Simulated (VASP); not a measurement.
# Y3N (I4/mmm) in VASP: relaxation of cell and atoms with PBE

Aim: the relaxation of cell and atoms of Y3N with PBE.

All numbers are computed with VASP 6.6.1; they aren't measurements. Logs are shortened: lines on timing, memory, paths and dates and some standing lists are left out, and cuts for length are marked.

## (1) The cell of the first run

The structure is tetragonal, space group I4/mmm (No. 139). The conventional cell has a = 4.005 Å, b = 4.005 Å, c = 11.957 Å, α = 90.00°, β = 90.00°, γ = 90.00°. Y (site symmetry 4/mmm) has 4 N at 2.83 Å and 8 Y at 3.60 Å within 3.7 Å. Y (site symmetry -4m2) has 8 Y at 2.83 to 3.60 Å and 4 N at 3.60 Å within 3.7 Å. Within 3.7 Å of N (site symmetry 4/mmm) lie 12 Y at 2.83 to 3.60 Å.

## (2) Relaxation of cell and atoms, PBE

Contents of INCAR:

```
SYSTEM = Y3N
ALGO     = Fast           ! electronic algorithm
EDIFF    = 1E-7           ! SCF threshold, eV
EDIFFG   = -0.01          ! ionic threshold
ENCUT    = 600            ! plane-wave cutoff, eV
GGA      = PE             ! functional
IBRION   = 2              ! ionic algorithm
ISIF     = 3              ! what is computed and relaxed
ISMEAR   = 0              ! smearing method
KPAR     = 4            
LASPH    = .TRUE.         ! aspherical terms in the spheres
LCHARG   = .FALSE.        ! write CHGCAR
LREAL    = .FALSE.        ! projectors in reciprocal space
LWAVE    = .FALSE.        ! write WAVECAR
NELM     = 100            ! most SCF steps
NSW      = 100            ! ionic steps
PREC     = Accurate       ! precision mode
SIGMA    = 0.1            ! smearing width, eV
```

Contents of KPOINTS:

```
k-points
0
G
  16 16 16
  0 0 0
```

Contents of POSCAR:

```
Y3N
1.0
   -2.0026875609      2.0026875609      5.9787137757
    2.0026875609     -2.0026875609      5.9787137757
    2.0026875609      2.0026875609     -5.9787137757
Y N
3 1
Direct
    0.5000000000      0.5000000000      0.0000000000
    0.2500000000      0.7500000000      0.5000000000
    0.7500000000      0.2500000000      0.5000000000
    0.0000000000      0.0000000000      0.0000000000
```

Potentials or basis: VASP PAW PBE potentials, release 64 (Y_sv, N).

On the command line:

```bash
cat potpaw_PBE.64/Y_sv/POTCAR potpaw_PBE.64/N/POTCAR > POTCAR
mpirun -np 4 vasp_std > vasp.out
```

OUTCAR:

```text
SYSTEM = Y3N
   EDIFF = 1E-7
   EDIFFG = -0.01
   ENCUT = 600
   GGA = PE
   IBRION = 2
   ISIF = 3
   ISMEAR = 0
   LASPH = .TRUE.
   LREAL = .FALSE.
   NELM = 100
   NSW = 100
   PREC = Accurate

 ion  position               nearest neighbor table
   1  0.500  0.500  0.000-   4 2.83   4 2.83   4 2.83   4 2.83   3 3.60   2 3.60   3 3.60   3 3.60
                             2 3.60   2 3.60   3 3.60   2 3.60
   2  0.250  0.750  0.500-   3 2.83   3 2.83   3 2.83   3 2.83   1 3.60   1 3.60   1 3.60   1 3.60

   3  0.750  0.250  0.500-   2 2.83   2 2.83   2 2.83   2 2.83   1 3.60   1 3.60   1 3.60   1 3.60

   4  0.000  0.000  0.000-   1 2.83   1 2.83   1 2.83   1 2.83

  LATTYP: Found a body centered tetragonal cell.
 ALAT       =     4.0053751218
 C/A-ratio  =     2.9853452393

  Lattice vectors:

 A1 = (  -2.0026875609,   2.0026875609,   5.9787137757)
 A2 = (   2.0026875609,  -2.0026875609,   5.9787137757)
 A3 = (   2.0026875609,   2.0026875609,  -5.9787137757)

Analysis of symmetry for initial positions (statically):
=====================================================================
 Subroutine PRICEL returns:
 Original cell was already a primitive cell.

 Routine SETGRP: Setting up the symmetry group for a
 body centered tetragonal supercell.

 Subroutine GETGRP returns: Found 16 space group operations
 (whereof 16 operations were pure point group operations)
 out of a pool of 16 trial point group operations.

The static configuration has the point symmetry D_4h.

Analysis of symmetry for dynamics (positions and initial velocities):
=====================================================================
 Subroutine PRICEL returns:
 Original cell was already a primitive cell.

 Routine SETGRP: Setting up the symmetry group for a
 body centered tetragonal supercell.

 Subroutine GETGRP returns: Found 16 space group operations
 (whereof 16 operations were pure point group operations)
 out of a pool of 16 trial point group operations.

The dynamic configuration has the point symmetry D_4h.

 Subroutine INISYM returns: Found 16 space group operations
 (whereof 16 operations are pure point group operations),
 and found     1 'primitive' translations

----------------------------------------------------------------------------------------

                                     Primitive cell

  volume of cell :      95.9167

  direct lattice vectors                    reciprocal lattice vectors
    -2.002687561  2.002687561  5.978713776     0.000000000  0.249664506  0.083630028
     2.002687561 -2.002687561  5.978713776     0.249664506  0.000000000  0.083630028
     2.002687561  2.002687561 -5.978713776     0.249664506  0.249664506  0.000000000

  length of vectors
     6.615627963  6.615627963  6.615627963     0.263298969  0.263298969  0.353078930

  position of ions in fractional coordinates (direct lattice)
     0.500000000  0.500000000  0.000000000
     0.250000000  0.750000000  0.500000000
     0.750000000  0.250000000  0.500000000
     0.000000000  0.000000000  0.000000000

  ion indices of the primitive-cell ions
   primitive index   ion index
                 1           1
                 2           2
                 3           3
                 4           4

----------------------------------------------------------------------------------------

 KPOINTS: k-points

Automatic generation of k-mesh.
 Grid dimensions read from file:
 generate k-points for:   16   16   16

 Generating k-lattice:

  Cartesian coordinates                     Fractional coordinates (reciprocal lattice)
[... 59 lines left out ...]
   NELM   =    100;   NELMIN=  2; NELMDL= -5     # of ELM steps
   EDIFF  = 0.1E-06   stopping-criterion for ELM
   LREAL  =      F    real-space projection
   EDIFFG = -.1E-01   stopping-criterion for IOM
   NSW    =    100    number of steps for IOM
   IBRION =      2    ionic relax: 0-MD 1-quasi-New 2-CG
   NFREE  =      1    steps in history (QN), initial steepest desc. (CG)
   ISIF   =      3    stress and relaxation
   ISYM   =      2    0-nonsym 1-usesym 2-fastsym
   POTIM  = 0.5000    time-step for ionic-motion
   TEBEG  =    0.0;   TEEND  =   0.0 temperature during run
   PSTRESS=    0.0 pullay stress
   NELECT =      38.0000    total number of electrons
   NUPDOWN=      -1.0000    fix difference up-down
   EMIN   =  10.00;   EMAX   =-10.00  energy-range for DOS
   EFERMI =   0.00;   METHOD = LEGACY
   ISMEAR =     0;   SIGMA  =   0.10  broadening in eV -4-tet -1-fermi 0-gaus
   EFERMI_NEDOS =   21; number of points for ismear=-14 and -15
   IALGO  =     68    algorithm
   IMIX   =      4    mixing-type and parameters
     AMIX     =   0.40;   BMIX     =  1.00
     AMIX_MAG =   1.60;   BMIX_MAG =  1.00
  volume/ion in A,a.u.               =      23.98       161.82
  Fermi-wavevector in a.u.,A,eV,Ry     =   1.202370  2.272149 19.669842  1.445693
  Thomas-Fermi vector in A             =   2.338153
   LORBIT       =      0    0 simple, 1 ext, 2 COOP (PROOUT), +10 PAW based schemes
   GGA     = PE    functional components
   LHFCALC =     F    Hartree Fock is set to
   AEXX    =    0.0000 exact exchange contribution
   IVDW    =     0    specifies the selected vdW correction
   LEPSILON=     F    determine dielectric tensor
   LRPA    =     F    only Hartree local field effects (RPA)
 conjugate gradient relaxation of ions
 non-spin polarized calculation
 RMM-DIIS sequential band-by-band and
 Gauss-broadening in eV      SIGMA  =   0.10
  energy-cutoff  :      600.00
  volume of cell :       95.92
 maximum number of plane-waves:      3238
 NGX is ok and might be reduce to    54

--------------------------------------- Ionic step        1  -------------------------------------------

 number of electron      38.0000001 magnetization

 Free energy of the ion-electron system (eV)
  ---------------------------------------------------
  ext. energy  EPLUGINS =         0.00000000
  ---------------------------------------------------
  free energy    TOTEN  =       -25.00545552 eV

  energy without entropy =      -24.98027163  energy(sigma->0) =      -24.99286358

------------------------ aborting loop because EDIFF is reached ----------------------------------------

  FORCE on cell =-STRESS in cart. coord.  units (eV):
  Direction    XX          YY          ZZ          XY          YZ          ZX
  --------------------------------------------------------------------------------------
  -------------------------------------------------------------------------------------
  Total       -0.0495650     -0.0495650     -0.0679132      0.0000000      0.0000000     -0.0000000
  in kB       -0.8279261     -0.8279261     -1.1344118      0.0000000      0.0000000     -0.0000000
  external PRESSURE =      -0.9300880 kB  Pullay stress =       0.0000000 kB

 VOLUME and BASIS-vectors are now :
 -----------------------------------------------------------------------------
  energy-cutoff  :      600.00
  volume of cell :       95.92
      direct lattice vectors                 reciprocal lattice vectors
    -2.002687561  2.002687561  5.978713776     0.000000000  0.249664506  0.083630028
     2.002687561 -2.002687561  5.978713776     0.249664506  0.000000000  0.083630028
     2.002687561  2.002687561 -5.978713776     0.249664506  0.249664506  0.000000000

 POSITION                                       TOTAL-FORCE (eV/Angst)
 -----------------------------------------------------------------------------------
      0.00000      0.00000      5.97871         0.000000     -0.000000     -0.000000
      2.00269      0.00000      2.98936        -0.000000      0.000000      0.000000
      0.00000      2.00269      2.98936        -0.000000     -0.000000      0.000000
      0.00000      0.00000      0.00000         0.000000     -0.000000     -0.000000
 -----------------------------------------------------------------------------------
    total drift:                               -0.000000      0.000000     -0.000000

  FREE ENERGIE OF THE ION-ELECTRON SYSTEM (eV)
  ---------------------------------------------------
  free  energy   TOTEN  =       -25.0054555188 eV

  energy  without entropy=      -24.9802716332  energy(sigma->0) =      -24.99286358

--------------------------------------- Ionic step        2  -------------------------------------------

 number of electron      38.0000001 magnetization

 Free energy of the ion-electron system (eV)
  ---------------------------------------------------
  ext. energy  EPLUGINS =         0.00000000
  ---------------------------------------------------
  free energy    TOTEN  =       -25.00551402 eV

  energy without entropy =      -24.98027514  energy(sigma->0) =      -24.99289458

 E-fermi :   3.6399     XC(G=0):  -9.9336

 val. band max:        3.6394696456   @ k =  -0.1875  -0.4375   0.1875
 cond. band min:       3.6414685369   @ k =  -0.3125  -0.4375   0.2500
 fundamental gap:      0.0019988913
 Fermi energy:         3.6399360341

 k-point     1 :       0.0000    0.0000    0.0000
  band No.  band energies     occupation
      1     -39.5597      2.00000
      2     -39.0312      2.00000
      3     -38.4336      2.00000
      4     -19.7107      2.00000
      5     -19.7107      2.00000
      6     -19.6355      2.00000
[... 613 lines left out ...]
     22       4.4555      0.00000
     23       4.7924      0.00000

 [... further k-points ...]
[... 5 lines left out ...]
  --------------------------------------------------------------------------------------
  -------------------------------------------------------------------------------------
  Total        0.0114040      0.0114040     -0.0216275      0.0000000      0.0000000      0.0000000
  in kB        0.1908756      0.1908756     -0.3619907      0.0000000      0.0000000      0.0000000
  external PRESSURE =       0.0065869 kB  Pullay stress =       0.0000000 kB

 VOLUME and BASIS-vectors are now :
 -----------------------------------------------------------------------------
  energy-cutoff  :      600.00
  volume of cell :       95.72
      direct lattice vectors                 reciprocal lattice vectors
    -2.001490381  2.001490381  5.973816740     0.000000000  0.249813841  0.083698584
     2.001490381 -2.001490381  5.973816740     0.249813841  0.000000000  0.083698584
     2.001490381  2.001490381 -5.973816740     0.249813841  0.249813841  0.000000000

 POSITION                                       TOTAL-FORCE (eV/Angst)
 -----------------------------------------------------------------------------------
      0.00000      0.00000      5.97382         0.000000     -0.000000      0.000000
      2.00149      0.00000      2.98691         0.000000     -0.000000      0.000000
      0.00000      2.00149      2.98691        -0.000000      0.000000     -0.000000
     -2.00149      2.00149      5.97382         0.000000     -0.000000      0.000000
 -----------------------------------------------------------------------------------
    total drift:                                0.000000      0.000000     -0.000000

  FREE ENERGIE OF THE ION-ELECTRON SYSTEM (eV)
  ---------------------------------------------------
  free  energy   TOTEN  =       -25.0055140231 eV

  energy  without entropy=      -24.9802751424  energy(sigma->0) =      -24.99289458

 reached required accuracy - stopping structural energy minimisation
```

Wall time 57 min (4 MPI ranks of Oxide Virtual Turin-like, shared host); peak memory 1.1 GiB.

What came out:

```yaml
Free_energy: -25.0055 eV
Relaxed_volume: 23.93 Å³/atom
Relaxed_cell: a = 6.610 Å, b = 6.610 Å, c = 6.610 Å, α = 144.75°, β = 144.75°, γ = 50.71°
Space_group_after_relaxing_to_0.1_Å: I4/mmm (No. 139)
Energy_gained_by_relaxing: 0.0 meV/atom
Ionic_steps: 2
Pressure_after_relaxing: 0.0 GPa
```

Final structure:
```
Y N
1.0
    -2.00149    2.00149    5.97382
     2.00149   -2.00149    5.97382
     2.00149    2.00149   -5.97382
Y N
3 1
Direct
  0.50000 0.50000 0.00000
  0.25000 0.75000 0.50000
  0.75000 0.25000 0.50000
  0.00000 0.00000 0.00000
```

Caveat: the bands computed are all filled at some k points, so no gap is given.
